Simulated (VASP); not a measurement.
# CsPb2Br5 (I4/mcm) in VASP: further runs

Runs on CsPb2Br5. Level: PBEsol. Tasks: single point.

Program: VASP 6.6.1. These are calculated values, not measurements. Logs are shortened: lines on timing, memory, paths and dates and some standing lists are left out, and cuts for length are marked.

## 1. The cell of the first run

The structure is tetragonal, space group I4/mcm (No. 140). Conventional cell: a = 8.369 Å, b = 8.369 Å, c = 15.285 Å, α = 90.00°, β = 90.00°, γ = 90.00°. Cs (site symmetry 422) has 10 Br at 3.69 to 3.82 Å and 8 Pb at 4.94 Å within 5.0 Å. Pb (site symmetry m2m) has 8 Br at 2.93 to 3.28 Å and 1 Pb at 3.86 Å within 3.9 Å. Br (site symmetry 4/m) has 4 Pb at 3.13 Å and 8 Br at 3.73 Å and 2 Cs at 3.82 Å within 4.1 Å. Br (site symmetry m) has 3 Pb at 2.93 to 3.28 Å and 4 Br at 3.60 to 3.89 Å and 2 Cs at 3.69 Å within 3.9 Å.

## 2. Single point, PBEsol

INCAR reads:

```
PREC = Accurate
ENCUT = 520
EDIFF = 1E-6
ISMEAR = 0
SIGMA = 0.02
LREAL = Auto
LASPH = True
NELM = 60
ALGO = Normal
ISIF = 2
LWAVE = False
LCHARG = False
GGA = PS
NBANDS = 86
```

KPOINTS reads:

```
regular mesh
0
Gamma
  4 4 4
```

POSCAR reads:

```
CsPb2Br5
1.0
   -4.1845713588      4.1845713588      7.6425189260
    4.1845713588     -4.1845713588      7.6425189260
    4.1845713588      4.1845713588     -7.6425189260
Cs Pb Br
2 4 10
Direct
    0.7500000000      0.7500000000      0.0000000000
    0.2500000000      0.2500000000      0.0000000000
    0.6632128214      0.8367871786      0.5000000000
    0.3367871786      0.1632128214      0.5000000000
    0.8367871786      0.3367871786      0.1735743572
    0.1632128214      0.6632128214      0.8264256428
    0.5000000000      0.5000000000      0.0000000000
    0.0000000000      0.0000000000      0.0000000000
    0.7206490543      0.5247751452      0.5000000000
    0.2793509457      0.4752248548      0.5000000000
    0.0247751452      0.2206490543      0.5000000000
    0.9752248548      0.7793509457      0.5000000000
    0.5247751452      0.0247751452      0.8041260909
    0.4752248548      0.9752248548      0.1958739091
    0.2206490543      0.7206490543      0.1958739091
    0.7793509457      0.2793509457      0.8041260909
```

Potentials or basis: VASP PAW PBE potentials, release 64 (Cs_sv, Pb_d, Br).

The run is started by

```
cat potpaw_PBE.64/Cs_sv/POTCAR potpaw_PBE.64/Pb_d/POTCAR potpaw_PBE.64/Br/POTCAR > POTCAR
mpirun -np 1 vasp_std > vasp.out
```

OUTCAR:

```text
PREC = Accurate
   ENCUT = 520
   EDIFF = 1E-6
   ISMEAR = 0
   LREAL = Auto
   LASPH = True
   NELM = 60
   ISIF = 2
   GGA = PS

 ion  position               nearest neighbor table
   1  0.750  0.750  0.000-
   2  0.250  0.250  0.000-
   3  0.663  0.837  0.500-   9 2.93  12 2.93   8 3.13   7 3.13  14 3.28  13 3.28  16 3.28  15 3.28
                             4 3.86
   4  0.337  0.163  0.500-  10 2.93  11 2.93   7 3.13   8 3.13  14 3.28  13 3.28  16 3.28  15 3.28
                             3 3.86
   5  0.837  0.337  0.174-  13 2.93  16 2.93   7 3.13   8 3.13   9 3.28  11 3.28  10 3.28  12 3.28
                             6 3.86
   6  0.163  0.663  0.826-  14 2.93  15 2.93   7 3.13   8 3.13  10 3.28  12 3.28  11 3.28   9 3.28
                             5 3.86
   7  0.500  0.500  0.000-   3 3.13   4 3.13   6 3.13   5 3.13
   8  0.000  0.000  0.000-   4 3.13   3 3.13   6 3.13   5 3.13
   9  0.721  0.525  0.500-   3 2.93   5 3.28   6 3.28
  10  0.279  0.475  0.500-   4 2.93   6 3.28   5 3.28
  11  0.025  0.221  0.500-   4 2.93   5 3.28   6 3.28
  12  0.975  0.779  0.500-   3 2.93   6 3.28   5 3.28
  13  0.525  0.025  0.804-   5 2.93   4 3.28   3 3.28
  14  0.475  0.975  0.196-   6 2.93   4 3.28   3 3.28
  15  0.221  0.721  0.196-   6 2.93   4 3.28   3 3.28
  16  0.779  0.279  0.804-   5 2.93   4 3.28   3 3.28

  LATTYP: Found a body centered tetragonal cell.
 ALAT       =     8.3691427176
 C/A-ratio  =     1.8263564582

  Lattice vectors:

 A1 = (  -4.1845713588,   4.1845713588,   7.6425189260)
 A2 = (   4.1845713588,  -4.1845713588,   7.6425189260)
 A3 = (   4.1845713588,   4.1845713588,  -7.6425189260)

Analysis of symmetry for initial positions (statically):
=====================================================================
 Subroutine PRICEL returns:
 Original cell was already a primitive cell.

 Routine SETGRP: Setting up the symmetry group for a
 body centered tetragonal supercell.

 Subroutine GETGRP returns: Found 16 space group operations
 (whereof  8 operations were pure point group operations)
 out of a pool of 16 trial point group operations.

The static configuration has the point symmetry C_4h.
 The point group associated with its full space group is D_4h.

Analysis of symmetry for dynamics (positions and initial velocities):
=====================================================================
 Subroutine PRICEL returns:
 Original cell was already a primitive cell.

 Routine SETGRP: Setting up the symmetry group for a
 body centered tetragonal supercell.

 Subroutine GETGRP returns: Found 16 space group operations
 (whereof  8 operations were pure point group operations)
 out of a pool of 16 trial point group operations.

The dynamic configuration has the point symmetry C_4h.
 The point group associated with its full space group is D_4h.

 Subroutine INISYM returns: Found 16 space group operations
 (whereof  8 operations are pure point group operations),
 and found     1 'primitive' translations

----------------------------------------------------------------------------------------

                                     Primitive cell

  volume of cell :     535.3015

  direct lattice vectors                    reciprocal lattice vectors
    -4.184571359  4.184571359  7.642518926     0.000000000  0.119486551  0.065423456
     4.184571359 -4.184571359  7.642518926     0.119486551  0.000000000  0.065423456
     4.184571359  4.184571359 -7.642518926     0.119486551  0.119486551  0.000000000

  length of vectors
     9.665886946  9.665886946  9.665886946     0.136225051  0.136225051  0.168979501

  position of ions in fractional coordinates (direct lattice)
     0.750000000  0.750000000  0.000000000
     0.250000000  0.250000000  0.000000000
     0.663212821  0.836787179  0.500000000
     0.336787179  0.163212821  0.500000000
     0.836787179  0.336787179  0.173574357
     0.163212821  0.663212821  0.826425643
[... 8 lines left out ...]
     0.220649054  0.720649054  0.195873909
     0.779350946  0.279350946  0.804126091

  ion indices of the primitive-cell ions
   primitive index   ion index
                 1           1
                 2           2
                 3           3
                 4           4
                 5           5
                 6           6
[... 8 lines left out ...]
                15          15
                16          16

----------------------------------------------------------------------------------------

 KPOINTS: regular mesh

Automatic generation of k-mesh.
 Grid dimensions read from file:
 generate k-points for:    4    4    4

 Generating k-lattice:

  Cartesian coordinates                     Fractional coordinates (reciprocal lattice)
     0.000000000  0.029871638  0.016355864     0.250000000  0.000000000  0.000000000
     0.029871638  0.000000000  0.016355864     0.000000000  0.250000000  0.000000000
     0.029871638  0.029871638  0.000000000     0.000000000  0.000000000  0.250000000

  Length of vectors
     0.034056263  0.034056263  0.042244875

  Shift w.r.t. Gamma in fractional coordinates (k-lattice)
     0.000000000  0.000000000  0.000000000

 Subroutine IBZKPT returns following result:
 ===========================================

 Found     13 irreducible k-points:

 Following reciprocal coordinates:
            Coordinates               Weight
  0.000000  0.000000  0.000000      1.000000
  0.250000  0.000000  0.000000      8.000000
  0.500000  0.000000  0.000000      4.000000
  0.250000  0.250000  0.000000      8.000000
  0.500000  0.250000  0.000000     16.000000
 -0.250000  0.250000  0.000000      4.000000
  0.500000  0.500000  0.000000      2.000000
  0.250000  0.250000  0.250000      2.000000
 -0.250000  0.250000  0.250000      4.000000
  0.500000  0.500000  0.250000      4.000000
 -0.250000  0.500000  0.250000      8.000000
 -0.250000 -0.250000  0.250000      2.000000
  0.500000  0.500000  0.500000      1.000000
   k-points           NKPTS =     13   k-points in BZ     NKDIM =     13   number of bands    NBANDS=     86
   number of dos      NEDOS =    301   number of ions     NIONS =     16
   total plane-waves  NPLWV = 373248
   dimension x,y,z NGX =    72 NGY =   72 NGZ =   72
   dimension x,y,z NGXF=   144 NGYF=  144 NGZF=  144
   ions per type =               2   4  10
   NGX,Y,Z   is equivalent  to a cutoff of  12.38, 12.38, 12.38 a.u.
   NGXF,Y,Z  is equivalent  to a cutoff of  24.77, 24.77, 24.77 a.u.
 SYSTEM =  unknown system
   PREC   = accura    normal or accurate (medium, high low for compatibility)
   ISTART =      0    job   : 0-new  1-cont  2-samecut
   ICHARG =      2    charge: 1-file 2-atom 10-const
   ISPIN  =      1    spin polarized calculation?
   LNONCOLLINEAR =      F non collinear calculations
   LSORBIT =      F    spin-orbit coupling
   LASPH  =      T    aspherical Exc in radial PAW
   ENCUT  =  520.0 eV  38.22 Ry    6.18 a.u.  17.97 17.97 17.97*2*pi/ulx,y,z
   NELM   =     60;   NELMIN=  2; NELMDL= -5     # of ELM steps
   EDIFF  = 0.1E-05   stopping-criterion for ELM
   LREAL  =      T    real-space projection
   EDIFFG = 0.1E-04   stopping-criterion for IOM
   NSW    =      0    number of steps for IOM
   IBRION =     -1    ionic relax: 0-MD 1-quasi-New 2-CG
   NFREE  =      0    steps in history (QN), initial steepest desc. (CG)
   ISIF   =      2    stress and relaxation
   ISYM   =      2    0-nonsym 1-usesym 2-fastsym
   POTIM  = 0.5000    time-step for ionic-motion
   TEBEG  =    0.0;   TEEND  =   0.0 temperature during run
   PSTRESS=    0.0 pullay stress
   NELECT =     144.0000    total number of electrons
   NUPDOWN=      -1.0000    fix difference up-down
   EMIN   =  10.00;   EMAX   =-10.00  energy-range for DOS
   EFERMI =   0.00;   METHOD = LEGACY
   ISMEAR =     0;   SIGMA  =   0.02  broadening in eV -4-tet -1-fermi 0-gaus
   EFERMI_NEDOS =   21; number of points for ismear=-14 and -15
   IALGO  =     38    algorithm
   IMIX   =      4    mixing-type and parameters
     AMIX     =   0.40;   BMIX     =  1.00
     AMIX_MAG =   1.60;   BMIX_MAG =  1.00
  volume/ion in A,a.u.               =      33.46       225.77
  Fermi-wavevector in a.u.,A,eV,Ry     =   1.056808  1.997078 15.195579  1.116844
  Thomas-Fermi vector in A             =   2.192058
   LORBIT       =      0    0 simple, 1 ext, 2 COOP (PROOUT), +10 PAW based schemes
   GGA     = PS    functional components
   LHFCALC =     F    Hartree Fock is set to
   AEXX    =    0.0000 exact exchange contribution
   IVDW    =     0    specifies the selected vdW correction
   LEPSILON=     F    determine dielectric tensor
   LRPA    =     F    only Hartree local field effects (RPA)
 non-spin polarized calculation
 Gauss-broadening in eV      SIGMA  =   0.02
  energy-cutoff  :      520.00
  volume of cell :      535.30
 maximum number of plane-waves:     14448
   NGX = 35   NGY = 35   NGZ = 35

 number of electron     144.0000007 magnetization

 Free energy of the ion-electron system (eV)
  ---------------------------------------------------
  ext. energy  EPLUGINS =         0.00000000
  ---------------------------------------------------
  free energy    TOTEN  =       -54.82225643 eV

  energy without entropy =      -54.82225643  energy(sigma->0) =      -54.82225643

 E-fermi :   1.2172     XC(G=0):  -8.6968

 val. band max:        1.0556712334   @ k =  -0.2500   0.2500   0.2500
 cond. band min:       4.0517383279   @ k =   0.5000   0.5000   0.5000
 fundamental gap:      2.9960670945
 Fermi energy:         1.2171588991

 k-point     1 :       0.0000    0.0000    0.0000
  band No.  band energies     occupation
      1     -18.4538      2.00000
      2     -18.4492      2.00000
      3     -14.6251      2.00000
      4     -14.6176      2.00000
      5     -14.5739      2.00000
      6     -14.5715      2.00000
[... 76 lines left out ...]
     83       6.8062      0.00000
     84       6.8062      0.00000

 k-point     2 :       0.2500    0.0000    0.0000
  band No.  band energies     occupation
      1     -18.4531      2.00000
      2     -18.4499      2.00000
      3     -14.6182      2.00000
      4     -14.6166      2.00000
      5     -14.5860      2.00000
      6     -14.5814      2.00000
[... 950 lines left out ...]
  band No.  band energies     occupation
      1     -18.4535      2.00000
      2     -18.4495      2.00000
      3     -14.6250      2.00000
      4     -14.6175      2.00000
      5     -14.5739      2.00000
      6     -14.5713      2.00000
[... 76 lines left out ...]
     83       6.5193      0.00000
     84       6.5193      0.00000
 [bands above 84 left out]

------------------------ aborting loop because EDIFF is reached ----------------------------------------

  FORCE on cell =-STRESS in cart. coord.  units (eV):
  Direction    XX          YY          ZZ          XY          YZ          ZX
  --------------------------------------------------------------------------------------
  -------------------------------------------------------------------------------------
  Total        0.1638214      0.1638214      0.0658877      0.0000000      0.0000000      0.0000000
  in kB        0.4903237      0.4903237      0.1972044      0.0000000      0.0000000      0.0000000
  external PRESSURE =       0.3926173 kB  Pullay stress =       0.0000000 kB

 VOLUME and BASIS-vectors are now :
 -----------------------------------------------------------------------------
  energy-cutoff  :      520.00
  volume of cell :      535.30
      direct lattice vectors                 reciprocal lattice vectors
    -4.184571359  4.184571359  7.642518926     0.000000000  0.119486551  0.065423456
     4.184571359 -4.184571359  7.642518926     0.119486551  0.000000000  0.065423456
     4.184571359  4.184571359 -7.642518926     0.119486551  0.119486551  0.000000000

 POSITION                                       TOTAL-FORCE (eV/Angst)
 -----------------------------------------------------------------------------------
      0.00000      0.00000     11.46378         0.000000     -0.000000      0.000000
      0.00000      0.00000      3.82126         0.000000     -0.000000      0.000000
      2.81862      1.36595      7.64252        -0.001059      0.001059      0.000000
      1.36595      2.81862     -0.00000         0.001059     -0.001059      0.000000
     -1.36595      2.81862      7.64252        -0.001059     -0.001059      0.000000
      5.55052      1.36595      0.00000         0.001059      0.001059      0.000000
[... 8 lines left out ...]
      2.91193     -1.27264      5.69692         0.002480      0.002480     -0.003305
      1.27264      5.45721      1.94560        -0.002480     -0.002480      0.003305
 -----------------------------------------------------------------------------------
    total drift:                                0.000000      0.000000     -0.000000

  FREE ENERGIE OF THE ION-ELECTRON SYSTEM (eV)
  ---------------------------------------------------
  free  energy   TOTEN  =       -54.8222564299 eV

  energy  without entropy=      -54.8222564299  energy(sigma->0) =      -54.82225643
```

It took 36 min on 1 thread of Intel Xeon 8259CL, shared host; peak memory 0.94 GiB.

What came out:

* Free energy: -54.8223 eV
* Pressure: 0.0 GPa
* Largest force: 0.005 eV/Å
* Band gap on the k mesh: 3.00 eV (least direct gap 3.22 eV)

Forces on the atoms (eV/Å):
```
Cs   0.000  0.000  0.000
Cs   0.000  0.000  0.000
Pb  -0.001  0.001  0.000
Pb   0.001 -0.001  0.000
Pb  -0.001 -0.001  0.000
Pb   0.001  0.001  0.000
Br   0.000  0.000  0.000
Br   0.000  0.000  0.000
Br  -0.002  0.002 -0.003
Br   0.002 -0.002  0.003
Br   0.002 -0.002 -0.003
Br  -0.002  0.002  0.003
Br  -0.002 -0.002 -0.003
Br   0.002  0.002  0.003
Br   0.002  0.002 -0.003
Br  -0.002 -0.002  0.003
```

Levels at points of the mesh, in eV from the valence-band top:
```
           k point  band 68  band 69  band 70  band 71  band 72  band 73  band 74  band 75  band 76  band 77
(0.00, 0.00, 0.00)    -0.68    -0.56    -0.36    -0.36    -0.34     3.03     3.53     3.58     3.66     3.76
(0.50, 0.00, 0.00)    -0.55    -0.47    -0.47    -0.04    -0.04     3.70     3.70     3.86     3.86     4.16
(0.50, 0.50, 0.00)    -0.40    -0.39    -0.32    -0.29    -0.27     3.27     3.30     3.68     3.86     4.06
(0.50, 0.50, 0.50)    -0.51    -0.31    -0.30    -0.30    -0.22     3.00     3.23     3.35     3.76     3.76
```

Caveat: the PAW data sets were made with another functional, which shifts forces and pressure a little; spin-orbit coupling is left out, which moves the levels of the heavy elements. A k mesh can miss the band edges.

## 3. Single point, PBEsol

INCAR reads:

```
SYSTEM = CsPb2Br5
PREC     = Accurate       ! precision mode
ENCUT    = 520            ! plane-wave cutoff, eV
EDIFF    = 1E-6           ! SCF threshold, eV
ISMEAR   = 0              ! smearing method
SIGMA    = 0.01           ! smearing width, eV
LREAL    = Auto         
LASPH    = .True.         ! aspherical terms in the spheres
NELM     = 100            ! most SCF steps
ALGO     = Normal         ! electronic algorithm
ISIF     = 2              ! what is computed and relaxed
LWAVE    = .False.        ! write WAVECAR
LCHARG   = .False.        ! write CHGCAR
GGA      = PS             ! functional
NBANDS   = 86             ! bands
```

KPOINTS reads:

```
Automatic mesh
0
Gamma
  4 4 4
  0 0 0
```

POSCAR reads:

```
CsPb2Br5
1.0
   -4.1881120960      4.1881120960      7.6276192750
    4.1881120960     -4.1881120960      7.6276192750
    4.1881120960      4.1881120960     -7.6276192750
Cs Pb Br
2 4 10
Direct
    0.7500000000      0.7500000000      0.0000000000
    0.2500000000      0.2500000000      0.0000000000
    0.6633915439      0.8366084561      0.5000000000
    0.3366084561      0.1633915439      0.5000000000
    0.8366084561      0.3366084561      0.1732169122
    0.1633915439      0.6633915439      0.8267830878
    0.5000000000      0.5000000000      0.0000000000
    0.0000000000      0.0000000000      0.0000000000
    0.7207184358      0.5245514666      0.5000000000
    0.2792815642      0.4754485334      0.5000000000
    0.0245514666      0.2207184358      0.5000000000
    0.9754485334      0.7792815642      0.5000000000
    0.5245514666      0.0245514666      0.8038330307
    0.4754485334      0.9754485334      0.1961669693
    0.2207184358      0.7207184358      0.1961669693
    0.7792815642      0.2792815642      0.8038330307
```

Potentials or basis: VASP PAW PBE potentials, release 64 (Cs_sv, Pb_d, Br).

The run is started by

```
cat potpaw_PBE.64/Cs_sv/POTCAR potpaw_PBE.64/Pb_d/POTCAR potpaw_PBE.64/Br/POTCAR > POTCAR
mpirun -np 1 vasp_std > vasp.out
```

It took 32 min on 1 thread of Intel Xeon 8481C, shared host; peak memory 0.94 GiB.

The run converged. Its results:

* Free energy: -54.8223 eV
* Pressure: 0.0 GPa
* Largest force: 0.008 eV/Å
* Band gap on the k mesh: 2.99 eV (least direct gap 3.22 eV)

Forces on the atoms (eV/Å):
```
Cs   0.000  0.000  0.000
Cs   0.000  0.000  0.000
Pb   0.003 -0.003  0.000
Pb  -0.003  0.003  0.000
Pb   0.003  0.003  0.000
Pb  -0.003 -0.003  0.000
Br   0.000  0.000  0.000
Br   0.000  0.000  0.000
Br  -0.002  0.002 -0.007
Br   0.002 -0.002  0.007
Br   0.002 -0.002 -0.007
Br  -0.002  0.002  0.007
Br  -0.002 -0.002 -0.007
Br   0.002  0.002  0.007
Br   0.002  0.002 -0.007
Br  -0.002 -0.002  0.007
```

Levels at points of the mesh, in eV from the valence-band top:
| k point | band 68 | band 69 | band 70 | band 71 | band 72 | band 73 | band 74 | band 75 | band 76 | band 77 |
| --- | --- | --- | --- | --- | --- | --- | --- | --- | --- | --- |
| (0.00, 0.00, 0.00) | -0.68 | -0.56 | -0.36 | -0.36 | -0.35 | 3.03 | 3.53 | 3.58 | 3.65 | 3.77 |
| (0.50, 0.00, 0.00) | -0.55 | -0.47 | -0.47 | -0.04 | -0.04 | 3.70 | 3.70 | 3.85 | 3.85 | 4.16 |
| (0.50, 0.50, 0.00) | -0.40 | -0.39 | -0.32 | -0.29 | -0.27 | 3.26 | 3.29 | 3.68 | 3.86 | 4.06 |
| (0.50, 0.50, 0.50) | -0.51 | -0.31 | -0.29 | -0.29 | -0.23 | 2.99 | 3.22 | 3.35 | 3.77 | 3.77 |

Caveat: the PAW data sets were made with another functional, which shifts forces and pressure a little; spin-orbit coupling is left out, which moves the levels of the heavy elements.
